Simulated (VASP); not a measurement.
# SrCl2 (P-3m1) in VASP: further runs

SrCl2 is run at these levels: PBE, PBE+D3(BJ); tasks: single point.

Program: VASP 6.6.1. These are calculated values, not measurements. Logs are shortened: lines on timing, memory, paths and dates and some standing lists are left out, and cuts for length are marked.

## (1) The cell of the first run

It takes space group P-3m1 (No. 164, trigonal). The conventional cell has a = 4.407 Å, b = 4.407 Å, c = 5.596 Å, α = 90.00°, β = 90.00°, γ = 120.00°. Within 3.8 Å of Sr (site symmetry -3m) lie 6 Cl at 2.90 Å. Cl (site symmetry 3m) has 3 Sr at 2.90 Å and 6 Cl at 3.77 to 3.79 Å within 3.8 Å.

## (2) Single point, PBE

Contents of INCAR:

```
SYSTEM = SrCl2
PREC = Accurate ; ENCUT = 500
EDIFF = 1E-6 ; ISMEAR = 0
SIGMA = 0.01 ; LREAL = .FALSE.
LASPH = .TRUE. ; NELM = 120
ALGO = Normal ; ISIF = 2
LWAVE = .FALSE. ; LCHARG = .FALSE.
GGA = PE ; NBANDS = 19
GGA_COMPAT = .FALSE.
```

Contents of KPOINTS:

```
regular mesh
0
G
  8 8 1
  0 0 0
```

Contents of POSCAR:

```
SrCl2
1.0
    4.4072489055      0.0000000000      0.0000000000
   -2.2036244528      3.8167895130      0.0000000000
    0.0000000000      0.0000000000      5.5960650195
Sr Cl
1 2
Direct
    0.0000000000      0.0000000000      0.0000000000
    0.3333333333      0.6666666667      0.2486950203
    0.6666666667      0.3333333333      0.7513049797
```

Potentials or basis: VASP PAW PBE potentials, release 64 (Sr_sv, Cl).

On the command line:

```sh
cat potpaw_PBE.64/Sr_sv/POTCAR potpaw_PBE.64/Cl/POTCAR > POTCAR
mpirun -np 1 vasp_std > vasp.out
```

OUTCAR:

```text
SYSTEM = SrCl2
   PREC = Accurate
   ENCUT = 500
   EDIFF = 1E-6
   ISMEAR = 0
   LREAL = .FALSE.
   LASPH = .TRUE.
   NELM = 120
   ISIF = 2
   GGA = PE

 ion  position               nearest neighbor table
   1  0.000  0.000  0.000-   2 2.90   3 2.90   3 2.90   2 2.90   3 2.90   2 2.90
   2  0.333  0.667  0.249-   1 2.90   1 2.90   1 2.90
   3  0.667  0.333  0.751-   1 2.90   1 2.90   1 2.90

  LATTYP: Found a hexagonal cell.
 ALAT       =     4.4072489055
 C/A-ratio  =     1.2697410878

  Lattice vectors:

 A1 = (   4.4072489055,   0.0000000000,   0.0000000000)
 A2 = (  -2.2036244528,   3.8167895130,   0.0000000000)
 A3 = (   0.0000000000,   0.0000000000,   5.5960650195)

Analysis of symmetry for initial positions (statically):
=====================================================================
 Subroutine PRICEL returns:
 Original cell was already a primitive cell.

 Routine SETGRP: Setting up the symmetry group for a
 hexagonal supercell.

 Subroutine GETGRP returns: Found 12 space group operations
 (whereof 12 operations were pure point group operations)
 out of a pool of 24 trial point group operations.

The static configuration has the point symmetry D_3d.

Analysis of symmetry for dynamics (positions and initial velocities):
=====================================================================
 Subroutine PRICEL returns:
 Original cell was already a primitive cell.

 Routine SETGRP: Setting up the symmetry group for a
 hexagonal supercell.

 Subroutine GETGRP returns: Found 12 space group operations
 (whereof 12 operations were pure point group operations)
 out of a pool of 24 trial point group operations.

The dynamic configuration has the point symmetry D_3d.

 Subroutine INISYM returns: Found 12 space group operations
 (whereof 12 operations are pure point group operations),
 and found     1 'primitive' translations

----------------------------------------------------------------------------------------

                                     Primitive cell

  volume of cell :      94.1344

  direct lattice vectors                    reciprocal lattice vectors
     4.407248906  0.000000000  0.000000000     0.226898916  0.131000150  0.000000000
    -2.203624453  3.816789513  0.000000000     0.000000000  0.262000301  0.000000000
     0.000000000  0.000000000  5.596065020     0.000000000  0.000000000  0.178696994

  length of vectors
     4.407248906  4.407248906  5.596065020     0.262000301  0.262000301  0.178696994

  position of ions in fractional coordinates (direct lattice)
     0.000000000  0.000000000  0.000000000
     0.333333333  0.666666667  0.248695020
     0.666666667  0.333333333  0.751304980

  ion indices of the primitive-cell ions
   primitive index   ion index
                 1           1
                 2           2
                 3           3

----------------------------------------------------------------------------------------

 KPOINTS: regular mesh

Automatic generation of k-mesh.
 Grid dimensions read from file:
 generate k-points for:    8    8    1

 Generating k-lattice:

  Cartesian coordinates                     Fractional coordinates (reciprocal lattice)
     0.028362365  0.016375019  0.000000000     0.125000000  0.000000000  0.000000000
     0.000000000  0.032750038  0.000000000     0.000000000  0.125000000  0.000000000
     0.000000000  0.000000000  0.178696994     0.000000000  0.000000000  1.000000000

  Length of vectors
     0.032750038  0.032750038  0.178696994

  Shift w.r.t. Gamma in fractional coordinates (k-lattice)
     0.000000000  0.000000000  0.000000000

 Subroutine IBZKPT returns following result:
 ===========================================

 Found     10 irreducible k-points:

 Following reciprocal coordinates:
            Coordinates               Weight
  0.000000  0.000000  0.000000      1.000000
  0.125000  0.000000  0.000000      6.000000
  0.250000  0.000000  0.000000      6.000000
  0.375000 -0.000000  0.000000      6.000000
  0.500000  0.000000  0.000000      3.000000
  0.125000  0.125000  0.000000      6.000000
  0.250000  0.125000  0.000000     12.000000
  0.375000  0.125000  0.000000     12.000000
  0.250000  0.250000  0.000000      6.000000
  0.375000  0.250000  0.000000      6.000000
   k-points           NKPTS =     10   k-points in BZ     NKDIM =     10   number of bands    NBANDS=     19
   number of dos      NEDOS =    301   number of ions     NIONS =      3
   total plane-waves  NPLWV =  43008
   dimension x,y,z NGX =    32 NGY =   32 NGZ =   42
   dimension x,y,z NGXF=    64 NGYF=   64 NGZF=   84
   ions per type =               1   2
   NGX,Y,Z   is equivalent  to a cutoff of  12.07, 12.07, 12.48 a.u.
   NGXF,Y,Z  is equivalent  to a cutoff of  24.14, 24.14, 24.95 a.u.
 SYSTEM =  SrCl2
   PREC   = accura    normal or accurate (medium, high low for compatibility)
   ISTART =      0    job   : 0-new  1-cont  2-samecut
   ICHARG =      2    charge: 1-file 2-atom 10-const
   ISPIN  =      1    spin polarized calculation?
   LNONCOLLINEAR =      F non collinear calculations
   LSORBIT =      F    spin-orbit coupling
   LASPH  =      T    aspherical Exc in radial PAW
   ENCUT  =  500.0 eV  36.75 Ry    6.06 a.u.   8.04  8.04 10.20*2*pi/ulx,y,z
   NELM   =    120;   NELMIN=  2; NELMDL= -5     # of ELM steps
   EDIFF  = 0.1E-05   stopping-criterion for ELM
   LREAL  =      F    real-space projection
   EDIFFG = 0.1E-04   stopping-criterion for IOM
   NSW    =      0    number of steps for IOM
   IBRION =     -1    ionic relax: 0-MD 1-quasi-New 2-CG
   NFREE  =      0    steps in history (QN), initial steepest desc. (CG)
   ISIF   =      2    stress and relaxation
   ISYM   =      2    0-nonsym 1-usesym 2-fastsym
   POTIM  = 0.5000    time-step for ionic-motion
   TEBEG  =    0.0;   TEEND  =   0.0 temperature during run
   PSTRESS=    0.0 pullay stress
   NELECT =      24.0000    total number of electrons
   NUPDOWN=      -1.0000    fix difference up-down
   EMIN   =  10.00;   EMAX   =-10.00  energy-range for DOS
   EFERMI =   0.00;   METHOD = LEGACY
   ISMEAR =     0;   SIGMA  =   0.01  broadening in eV -4-tet -1-fermi 0-gaus
   EFERMI_NEDOS =   21; number of points for ismear=-14 and -15
   IALGO  =     38    algorithm
   IMIX   =      4    mixing-type and parameters
     AMIX     =   0.40;   BMIX     =  1.00
     AMIX_MAG =   1.60;   BMIX_MAG =  1.00
  volume/ion in A,a.u.               =      31.38       211.75
  Fermi-wavevector in a.u.,A,eV,Ry     =   1.038076  1.961679 14.661657  1.077601
  Thomas-Fermi vector in A             =   2.172543
   LORBIT       =      0    0 simple, 1 ext, 2 COOP (PROOUT), +10 PAW based schemes
   GGA     = PE    functional components
   LHFCALC =     F    Hartree Fock is set to
   AEXX    =    0.0000 exact exchange contribution
   IVDW    =     0    specifies the selected vdW correction
   LEPSILON=     F    determine dielectric tensor
   LRPA    =     F    only Hartree local field effects (RPA)
 non-spin polarized calculation
 Gauss-broadening in eV      SIGMA  =   0.01
  energy-cutoff  :      500.00
  volume of cell :       94.13
 maximum number of plane-waves:      2406
   NGX = 17   NGY = 17   NGZ = 21

 number of electron      23.9999996 magnetization

 Free energy of the ion-electron system (eV)
  ---------------------------------------------------
  ext. energy  EPLUGINS =         0.00000000
  ---------------------------------------------------
  free energy    TOTEN  =       -12.59567429 eV

  energy without entropy =      -12.59567429  energy(sigma->0) =      -12.59567429

 E-fermi :  -0.5932     XC(G=0):  -7.7946

 val. band max:       -0.7488453111   @ k =   0.0000   0.0000   0.0000
 cond. band min:       4.4113544964   @ k =   0.0000   0.0000   0.0000
 fundamental gap:      5.1601998075
 Fermi energy:        -0.5932462926

 k-point     1 :       0.0000    0.0000    0.0000
  band No.  band energies     occupation
      1     -33.4154      2.00000
      2     -15.6871      2.00000
      3     -15.3892      2.00000
      4     -15.3892      2.00000
      5     -13.6829      2.00000
      6     -12.9719      2.00000
[... 11 lines left out ...]
     18       7.5436      0.00000
     19       7.5436      0.00000

 k-point     2 :       0.1250    0.0000    0.0000
  band No.  band energies     occupation
      1     -33.4141      2.00000
      2     -15.6640      2.00000
      3     -15.4717      2.00000
      4     -15.3953      2.00000
      5     -13.5774      2.00000
      6     -13.0197      2.00000
[... 11 lines left out ...]
     18       7.5839      0.00000
     19       8.0495      0.00000

 k-point     3 :       0.2500    0.0000    0.0000
  band No.  band energies     occupation
      1     -33.4109      2.00000
      2     -15.6653      2.00000
      3     -15.5795      2.00000
      4     -15.4102      2.00000
      5     -13.3768      2.00000
      6     -13.1125      2.00000
[... 11 lines left out ...]
     18       7.7748      0.00000
     19       9.1656      0.00000

 k-point     4 :       0.3750   -0.0000    0.0000
  band No.  band energies     occupation
      1     -33.4077      2.00000
      2     -15.7993      2.00000
      3     -15.5203      2.00000
      4     -15.4250      2.00000
      5     -13.3569      2.00000
      6     -13.0548      2.00000
[... 11 lines left out ...]
     18       8.2014      0.00000
     19       8.9565      0.00000

 k-point     5 :       0.5000    0.0000    0.0000
  band No.  band energies     occupation
      1     -33.4064      2.00000
      2     -15.8527      2.00000
      3     -15.4899      2.00000
      4     -15.4311      2.00000
      5     -13.3983      2.00000
      6     -12.9878      2.00000
[... 11 lines left out ...]
     18       8.2907      0.00000
     19       8.8629      0.00000

 k-point     6 :       0.1250    0.1250    0.0000
  band No.  band energies     occupation
      1     -33.4119      2.00000
      2     -15.6251      2.00000
      3     -15.5881      2.00000
      4     -15.4115      2.00000
      5     -13.4181      2.00000
      6     -13.0974      2.00000
[... 11 lines left out ...]
     18       7.7986      0.00000
     19       8.8952      0.00000

 k-point     7 :       0.2500    0.1250    0.0000
  band No.  band energies     occupation
      1     -33.4087      2.00000
      2     -15.7272      2.00000
      3     -15.5626      2.00000
      4     -15.4401      2.00000
      5     -13.2788      2.00000
      6     -13.1444      2.00000
[... 11 lines left out ...]
     18       8.2267      0.00000
     19       9.2796      0.00000

 k-point     8 :       0.3750    0.1250    0.0000
  band No.  band energies     occupation
      1     -33.4064      2.00000
      2     -15.8127      2.00000
      3     -15.5069      2.00000
      4     -15.4701      2.00000
      5     -13.3325      2.00000
      6     -13.0373      2.00000
[... 11 lines left out ...]
     18       8.6163      0.00000
     19       8.9097      0.00000

 k-point     9 :       0.2500    0.2500    0.0000
  band No.  band energies     occupation
      1     -33.4064      2.00000
      2     -15.7519      2.00000
      3     -15.5731      2.00000
      4     -15.4801      2.00000
      5     -13.2214      2.00000
      6     -13.1326      2.00000
[... 11 lines left out ...]
     18       8.7231      0.00000
     19       9.3395      0.00000

 k-point    10 :       0.3750    0.2500    0.0000
  band No.  band energies     occupation
      1     -33.4055      2.00000
      2     -15.7470      2.00000
      3     -15.6041      2.00000
      4     -15.4850      2.00000
      5     -13.2260      2.00000
      6     -13.0985      2.00000
[... 11 lines left out ...]
     18       8.8524      0.00000
     19       9.7007      0.00000

------------------------ aborting loop because EDIFF is reached ----------------------------------------

  FORCE on cell =-STRESS in cart. coord.  units (eV):
  Direction    XX          YY          ZZ          XY          YZ          ZX
  --------------------------------------------------------------------------------------
  -------------------------------------------------------------------------------------
  Total        0.3645676      0.3645676      1.1996571     -0.0000000      0.0000000     -0.0000000
  in kB        6.2049766      6.2049766     20.4182803     -0.0000000      0.0000000     -0.0000000
  external PRESSURE =      10.9427445 kB  Pullay stress =       0.0000000 kB

 VOLUME and BASIS-vectors are now :
 -----------------------------------------------------------------------------
  energy-cutoff  :      500.00
  volume of cell :       94.13
      direct lattice vectors                 reciprocal lattice vectors
     4.407248906  0.000000000  0.000000000     0.226898916  0.131000150  0.000000000
    -2.203624453  3.816789513  0.000000000     0.000000000  0.262000301  0.000000000
     0.000000000  0.000000000  5.596065020     0.000000000  0.000000000  0.178696994

 POSITION                                       TOTAL-FORCE (eV/Angst)
 -----------------------------------------------------------------------------------
      0.00000      0.00000      0.00000        -0.000000      0.000000      0.000000
     -0.00000      2.54453      1.39171         0.000000      0.000000      0.026319
      2.20362      1.27226      4.20435         0.000000      0.000000     -0.026319
 -----------------------------------------------------------------------------------
    total drift:                                0.000000     -0.000000     -0.000000

  FREE ENERGIE OF THE ION-ELECTRON SYSTEM (eV)
  ---------------------------------------------------
  free  energy   TOTEN  =       -12.5956742894 eV

  energy  without entropy=      -12.5956742894  energy(sigma->0) =      -12.59567429
```

Wall time 30 s (1 thread of Intel Xeon 8259CL, shared host); peak memory 0.2 GiB.

Results:

| Item | Value |
| --- | --- |
| Free energy | -12.5957 eV |
| Pressure | 1.1 GPa |
| Largest force | 0.026 eV/Å |
| Band gap on the k mesh | 5.16 eV |

Forces in eV/Å, atoms in the order of the input:
```
Sr   0.000  0.000  0.000
Cl   0.000  0.000  0.026
Cl   0.000  0.000 -0.026
```

Stress tensor (GPa, compression positive):
```
0.62 0.00 0.00
0.00 0.62 0.00
0.00 0.00 2.04
```

Caveat: the k points lie up to 1.12 Å⁻¹ apart. A k mesh can miss the band edges.

(Continued in part 2 of 2.)
